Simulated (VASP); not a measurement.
# LiAl2O3 (P-3m1) in VASP: notebook

Runs on LiAl2O3. Level: PBE. Tasks: single point, relaxation of cell and atoms.

Everything below comes from runs of VASP 6.6.1. Logs are shortened: lines on timing, memory, paths and dates and some standing lists are left out, and cuts for length are marked.

## (1) The cell of the first run

Symmetry: P-3m1, No. 164, trigonal system. Conventional cell: a = 2.897 Å, b = 2.897 Å, c = 12.039 Å, α = 90.00°, β = 90.00°, γ = 120.00°. Li (site symmetry -3m) has 6 Li at 2.90 Å within 3.8 Å. Al (site symmetry 3m) has 6 O at 1.81 to 2.17 Å within 2.4 Å. Within 2.9 Å of O (site symmetry -3m) lie 6 Al at 2.17 Å and 12 O at 2.65 to 2.90 Å. O (site symmetry 3m) has 3 Al at 1.81 Å within 2.4 Å.

## (2) Single point, PBE

File INCAR:

```
ALGO     = Normal         # electronic algorithm
EDIFF    = 1E-6           # SCF threshold, eV
ENCUT    = 520            # plane-wave cutoff, eV
GGA      = PE             # functional
ISIF     = 2              # what is computed and relaxed
ISMEAR   = 0              # smearing method
LASPH    = T              # aspherical terms in the spheres
LCHARG   = F              # write CHGCAR
LREAL    = F              # projectors in reciprocal space
LWAVE    = F              # write WAVECAR
NBANDS   = 22             # bands
NELM     = 100            # most SCF steps
PREC     = Accurate       # precision mode
SIGMA    = 0.1            # smearing width, eV
```

File KPOINTS:

```
k-points
0
Gamma
  12 12 6
```

File POSCAR:

```
LiAl2O3
1.0
    2.8974424010      0.0000000000      0.0000000000
   -1.4487212005      2.5092587253      0.0000000000
    0.0000000000      0.0000000000     12.0392503805
Li Al O
1 2 3
Direct
    0.0000000000      0.0000000000      0.5000000000
    0.6666666667      0.3333333333      0.1142379902
    0.3333333333      0.6666666667      0.8857620098
    0.0000000000      0.0000000000      0.0000000000
    0.3333333333      0.6666666667      0.1707026080
    0.6666666667      0.3333333333      0.8292973920
```

Potentials or basis: VASP PAW PBE potentials, release 64 (Li_sv, Al, O).

Launch:

```console
$ cat potpaw_PBE.64/Li_sv/POTCAR potpaw_PBE.64/Al/POTCAR potpaw_PBE.64/O/POTCAR > POTCAR
$ mpirun -np 1 vasp_std > vasp.out
```

OUTCAR:

```text
EDIFF = 1E-6
   ENCUT = 520
   GGA = PE
   ISIF = 2
   ISMEAR = 0
   LASPH = T
   LREAL = F
   NELM = 100
   PREC = Accurate

 ion  position               nearest neighbor table
   1  0.000  0.000  0.500-
   2  0.667  0.333  0.114-   5 1.81   5 1.81   5 1.81   4 2.17   4 2.17   4 2.17   3 3.22   3 3.22
                             3 3.22
   3  0.333  0.667  0.886-   6 1.81   6 1.81   6 1.81   4 2.17   4 2.17   4 2.17   2 3.22   2 3.22
                             2 3.22
   4  0.000  0.000  0.000-   2 2.17   3 2.17   2 2.17   3 2.17   2 2.17   3 2.17
   5  0.333  0.667  0.171-   2 1.81   2 1.81   2 1.81
   6  0.667  0.333  0.829-   3 1.81   3 1.81   3 1.81

  LATTYP: Found a hexagonal cell.
 ALAT       =     2.8974424010
 C/A-ratio  =     4.1551301853

  Lattice vectors:

 A1 = (   2.8974424010,   0.0000000000,   0.0000000000)
 A2 = (  -1.4487212005,   2.5092587253,   0.0000000000)
 A3 = (   0.0000000000,   0.0000000000,  12.0392503805)

Analysis of symmetry for initial positions (statically):
=====================================================================
 Subroutine PRICEL returns:
 Original cell was already a primitive cell.

 Routine SETGRP: Setting up the symmetry group for a
 hexagonal supercell.

 Subroutine GETGRP returns: Found 12 space group operations
 (whereof 12 operations were pure point group operations)
 out of a pool of 24 trial point group operations.

The static configuration has the point symmetry D_3d.

Analysis of symmetry for dynamics (positions and initial velocities):
=====================================================================
 Subroutine PRICEL returns:
 Original cell was already a primitive cell.

 Routine SETGRP: Setting up the symmetry group for a
 hexagonal supercell.

 Subroutine GETGRP returns: Found 12 space group operations
 (whereof 12 operations were pure point group operations)
 out of a pool of 24 trial point group operations.

The dynamic configuration has the point symmetry D_3d.

 Subroutine INISYM returns: Found 12 space group operations
 (whereof 12 operations are pure point group operations),
 and found     1 'primitive' translations

----------------------------------------------------------------------------------------

                                     Primitive cell

  volume of cell :      87.5306

  direct lattice vectors                    reciprocal lattice vectors
     2.897442401  0.000000000  0.000000000     0.345131969  0.199262035  0.000000000
    -1.448721201  2.509258725  0.000000000     0.000000000  0.398524070  0.000000000
     0.000000000  0.000000000 12.039250381     0.000000000  0.000000000  0.083061650

  length of vectors
     2.897442401  2.897442401 12.039250381     0.398524070  0.398524070  0.083061650

  position of ions in fractional coordinates (direct lattice)
     0.000000000  0.000000000  0.500000000
     0.666666667  0.333333333  0.114237990
     0.333333333  0.666666667  0.885762010
     0.000000000  0.000000000  0.000000000
     0.333333333  0.666666667  0.170702608
     0.666666667  0.333333333  0.829297392

  ion indices of the primitive-cell ions
   primitive index   ion index
                 1           1
                 2           2
                 3           3
                 4           4
                 5           5
                 6           6

----------------------------------------------------------------------------------------

 KPOINTS: k-points

Automatic generation of k-mesh.
 Grid dimensions read from file:
 generate k-points for:   12   12    6

 Generating k-lattice:

  Cartesian coordinates                     Fractional coordinates (reciprocal lattice)
     0.028760997  0.016605170  0.000000000     0.083333333  0.000000000  0.000000000
     0.000000000  0.033210339  0.000000000     0.000000000  0.083333333  0.000000000
     0.000000000  0.000000000  0.013843608     0.000000000  0.000000000  0.166666667

  Length of vectors
     0.033210339  0.033210339  0.013843608

  Shift w.r.t. Gamma in fractional coordinates (k-lattice)
     0.000000000  0.000000000  0.000000000

 Subroutine IBZKPT returns following result:
 ===========================================

 Found    100 irreducible k-points:

 Following reciprocal coordinates:
            Coordinates               Weight
  0.000000  0.000000  0.000000      1.000000
  0.083333 -0.000000  0.000000      6.000000
  0.166667 -0.000000  0.000000      6.000000
  0.250000  0.000000  0.000000      6.000000
  0.333333 -0.000000  0.000000      6.000000
  0.416667  0.000000  0.000000      6.000000
[... 16 lines left out ...]
  0.166667 -0.000000  0.166667      6.000000
  0.000000  0.166667  0.166667      6.000000
 [... further k-points ...]
   k-points           NKPTS =    100   k-points in BZ     NKDIM =    100   number of bands    NBANDS=     22
   number of dos      NEDOS =    301   number of ions     NIONS =      6
   total plane-waves  NPLWV =  51840
   dimension x,y,z NGX =    24 NGY =   24 NGZ =   90
   dimension x,y,z NGXF=    48 NGYF=   48 NGZF=  180
   ions per type =               1   2   3
   NGX,Y,Z   is equivalent  to a cutoff of  13.77, 13.77, 12.43 a.u.
   NGXF,Y,Z  is equivalent  to a cutoff of  27.54, 27.54, 24.86 a.u.
 SYSTEM =  unknown system
   PREC   = accura    normal or accurate (medium, high low for compatibility)
   ISTART =      0    job   : 0-new  1-cont  2-samecut
   ICHARG =      2    charge: 1-file 2-atom 10-const
   ISPIN  =      1    spin polarized calculation?
   LNONCOLLINEAR =      F non collinear calculations
   LSORBIT =      F    spin-orbit coupling
   LASPH  =      T    aspherical Exc in radial PAW
   ENCUT  =  520.0 eV  38.22 Ry    6.18 a.u.   5.39  5.39 22.39*2*pi/ulx,y,z
   NELM   =    100;   NELMIN=  2; NELMDL= -5     # of ELM steps
   EDIFF  = 0.1E-05   stopping-criterion for ELM
   LREAL  =      F    real-space projection
   EDIFFG = 0.1E-04   stopping-criterion for IOM
   NSW    =      0    number of steps for IOM
   IBRION =     -1    ionic relax: 0-MD 1-quasi-New 2-CG
   NFREE  =      0    steps in history (QN), initial steepest desc. (CG)
   ISIF   =      2    stress and relaxation
   ISYM   =      2    0-nonsym 1-usesym 2-fastsym
   POTIM  = 0.5000    time-step for ionic-motion
   TEBEG  =    0.0;   TEEND  =   0.0 temperature during run
   PSTRESS=    0.0 pullay stress
   NELECT =      27.0000    total number of electrons
   NUPDOWN=      -1.0000    fix difference up-down
   EMIN   =  10.00;   EMAX   =-10.00  energy-range for DOS
   EFERMI =   0.00;   METHOD = LEGACY
   ISMEAR =     0;   SIGMA  =   0.10  broadening in eV -4-tet -1-fermi 0-gaus
   EFERMI_NEDOS =   21; number of points for ismear=-14 and -15
   IALGO  =     38    algorithm
   IMIX   =      4    mixing-type and parameters
     AMIX     =   0.40;   BMIX     =  1.00
     AMIX_MAG =   1.60;   BMIX_MAG =  1.00
  volume/ion in A,a.u.               =      14.59        98.45
  Fermi-wavevector in a.u.,A,eV,Ry     =   1.106139  2.090299 16.647306  1.223542
  Thomas-Fermi vector in A             =   2.242635
   LORBIT       =      0    0 simple, 1 ext, 2 COOP (PROOUT), +10 PAW based schemes
   GGA     = PE    functional components
   LHFCALC =     F    Hartree Fock is set to
   AEXX    =    0.0000 exact exchange contribution
   IVDW    =     0    specifies the selected vdW correction
   LEPSILON=     F    determine dielectric tensor
   LRPA    =     F    only Hartree local field effects (RPA)
 non-spin polarized calculation
 Gauss-broadening in eV      SIGMA  =   0.10
  energy-cutoff  :      520.00
  volume of cell :       87.53
 maximum number of plane-waves:      2415
 NGX is ok and might be reduce to    24
   NGX = 11   NGY = 11   NGZ = 45

 number of electron      26.9999988 magnetization

 Free energy of the ion-electron system (eV)
  ---------------------------------------------------
  ext. energy  EPLUGINS =         0.00000000
  ---------------------------------------------------
  free energy    TOTEN  =       -37.85161767 eV

  energy without entropy =      -37.84580376  energy(sigma->0) =      -37.84871072

 E-fermi :   4.8128     XC(G=0):  -8.3768

 val. band max:        4.7880568904   @ k =   0.0000   0.0000   0.1667
 cond. band min:       4.8404380168   @ k =   0.0833  -0.0000   0.5000
 fundamental gap:      0.0523811265
 Fermi energy:         4.8128140296

 k-point     1 :       0.0000    0.0000    0.0000
  band No.  band energies     occupation
      1     -42.2489      2.00000
      2     -18.8651      2.00000
      3     -17.6985      2.00000
      4     -16.5747      2.00000
      5      -5.0729      2.00000
      6      -2.1698      2.00000
[... 14 lines left out ...]
     21      13.9306      0.00000
     22      13.9306      0.00000

 k-point     2 :       0.0833   -0.0000    0.0000
  band No.  band energies     occupation
      1     -42.2474      2.00000
      2     -18.7813      2.00000
      3     -17.6362      2.00000
      4     -16.5458      2.00000
      5      -5.0263      2.00000
      6      -2.4563      2.00000
[... 14 lines left out ...]
     21      13.6265      0.00000
     22      14.1068      0.00000

 k-point     3 :       0.1667   -0.0000    0.0000
  band No.  band energies     occupation
      1     -42.2434      2.00000
      2     -18.5393      2.00000
      3     -17.4612      2.00000
      4     -16.4712      2.00000
      5      -4.9379      2.00000
      6      -3.2345      2.00000
[... 14 lines left out ...]
     21      13.3017      0.00000
     22      13.7029      0.00000

 k-point     4 :       0.2500    0.0000    0.0000
  band No.  band energies     occupation
      1     -42.2379      2.00000
      2     -18.1691      2.00000
      3     -17.2087      2.00000
      4     -16.3854      2.00000
      5      -5.0248      2.00000
      6      -4.1422      2.00000
[... 14 lines left out ...]
     21      12.5987      0.00000
     22      13.2606      0.00000

 k-point     5 :       0.3333   -0.0000    0.0000
  band No.  band energies     occupation
      1     -42.2324      2.00000
      2     -17.7265      2.00000
      3     -16.9389      2.00000
      4     -16.3397      2.00000
      5      -5.5680      2.00000
      6      -4.7468      2.00000
[... 14 lines left out ...]
     21      11.9045      0.00000
     22      12.7429      0.00000

 k-point     6 :       0.4167    0.0000    0.0000
  band No.  band energies     occupation
      1     -42.2283      2.00000
      2     -17.3059      2.00000
      3     -16.7359      2.00000
      4     -16.3723      2.00000
      5      -6.1463      2.00000
      6      -5.1008      2.00000
[... 14 lines left out ...]
     21      11.7233      0.00000
     22      12.5499      0.00000

 k-point     7 :       0.5000    0.0000    0.0000
  band No.  band energies     occupation
      1     -42.2268      2.00000
      2     -17.0955      2.00000
      3     -16.6748      2.00000
      4     -16.4185      2.00000
      5      -6.3685      2.00000
      6      -5.2307      2.00000
[... 324 lines left out ...]
      6      -2.1691      2.00000
[... 14 lines left out ...]
     21      13.9306      0.00000
     22      13.9418      0.00000

 k-point    21 :       0.0833   -0.0000    0.1667
  band No.  band energies     occupation
      1     -42.2474      2.00000
      2     -18.7813      2.00000
      3     -17.6362      2.00000
      4     -16.5459      2.00000
      5      -5.0264      2.00000
      6      -2.4560      2.00000
[... 14 lines left out ...]
     21      13.4881      0.00000
     22      14.1068      0.00000

 k-point    22 :       0.0000    0.0833    0.1667
  band No.  band energies     occupation
      1     -42.2474      2.00000
      2     -18.7813      2.00000
      3     -17.6363      2.00000
      4     -16.5459      2.00000
      5      -5.0264      2.00000
      6      -2.4559      2.00000
[... 14 lines left out ...]
     21      13.5321      0.00000
     22      14.1074      0.00000

 k-point    23 :       0.1667   -0.0000    0.1667
  band No.  band energies     occupation
      1     -42.2434      2.00000
      2     -18.5393      2.00000
      3     -17.4612      2.00000
      4     -16.4712      2.00000
      5      -4.9379      2.00000
      6      -3.2346      2.00000
[... 14 lines left out ...]
     21      13.0324      0.00000
     22      13.8190      0.00000

 k-point    24 :       0.0000    0.1667    0.1667
  band No.  band energies     occupation
      1     -42.2434      2.00000
      2     -18.5393      2.00000
      3     -17.4612      2.00000
      4     -16.4712      2.00000
      5      -4.9379      2.00000
      6      -3.2344      2.00000
[... 14 lines left out ...]
     21      13.2728      0.00000
     22      13.8112      0.00000

 [... further k-points ...]

------------------------ aborting loop because EDIFF is reached ----------------------------------------

  FORCE on cell =-STRESS in cart. coord.  units (eV):
  Direction    XX          YY          ZZ          XY          YZ          ZX
  --------------------------------------------------------------------------------------
  -------------------------------------------------------------------------------------
  Total        0.0313242      0.0313242     -0.0704065     -0.0000000      0.0000000      0.0000000
  in kB        0.5733638      0.5733638     -1.2887354     -0.0000000      0.0000000      0.0000000
  external PRESSURE =      -0.0473359 kB  Pullay stress =       0.0000000 kB

 VOLUME and BASIS-vectors are now :
 -----------------------------------------------------------------------------
  energy-cutoff  :      520.00
  volume of cell :       87.53
      direct lattice vectors                 reciprocal lattice vectors
     2.897442401  0.000000000  0.000000000     0.345131969  0.199262035  0.000000000
    -1.448721201  2.509258725  0.000000000     0.000000000  0.398524070  0.000000000
     0.000000000  0.000000000 12.039250381     0.000000000  0.000000000  0.083061650

 POSITION                                       TOTAL-FORCE (eV/Angst)
 -----------------------------------------------------------------------------------
      0.00000      0.00000      6.01963         0.000000      0.000000      0.000000
      1.44872      0.83642      1.37534        -0.000000     -0.000000      0.034022
     -0.00000      1.67284     10.66391         0.000000      0.000000     -0.034022
      0.00000      0.00000      0.00000         0.000000      0.000000      0.000000
     -0.00000      1.67284      2.05513        -0.000000      0.000000     -0.023408
      1.44872      0.83642      9.98412         0.000000      0.000000      0.023408
 -----------------------------------------------------------------------------------
    total drift:                                0.000000     -0.000000      0.000000

  FREE ENERGIE OF THE ION-ELECTRON SYSTEM (eV)
  ---------------------------------------------------
  free  energy   TOTEN  =       -37.8516176686 eV

  energy  without entropy=      -37.8458037641  energy(sigma->0) =      -37.84871072
```

It took 77 s on 1 thread of Intel Xeon 6975P-C (Granite Rapids), shared host; peak memory 0.32 GiB.

Results:

```yaml
Free_energy: -37.8516 eV
Largest_force: 0.034 eV/Å
```

Forces on the atoms (eV/Å):
```
Li   0.000  0.000  0.000
Al   0.000  0.000  0.034
Al   0.000  0.000 -0.034
O    0.000  0.000  0.000
O    0.000  0.000 -0.023
O    0.000  0.000  0.023
```

Levels at points of the mesh, in eV from the Fermi level:
```
           k point  band 12  band 13  band 14  band 15  band 16  band 17
(0.00, 0.00, 0.00)    -5.54    -5.20    -2.23     0.19     0.36     2.97
(0.50, 0.00, 0.00)    -5.97    -5.12     0.91     2.09     3.93     4.23
(0.00, 0.00, 0.50)    -5.54    -5.21    -2.16    -0.30     0.95     2.71
(0.50, 0.00, 0.50)    -5.97    -5.12     0.90     2.09     4.01     4.21
```

Caveat: the cutoff is under 1.25 times the usual one of these potentials, so pressure, stress and relaxed cells hold a basis-set (Pulay) error; an odd number of electrons without spin polarisation forces a metal; a magnetic or distorted state may lie lower.

(Part 1 of 2 ends here.)
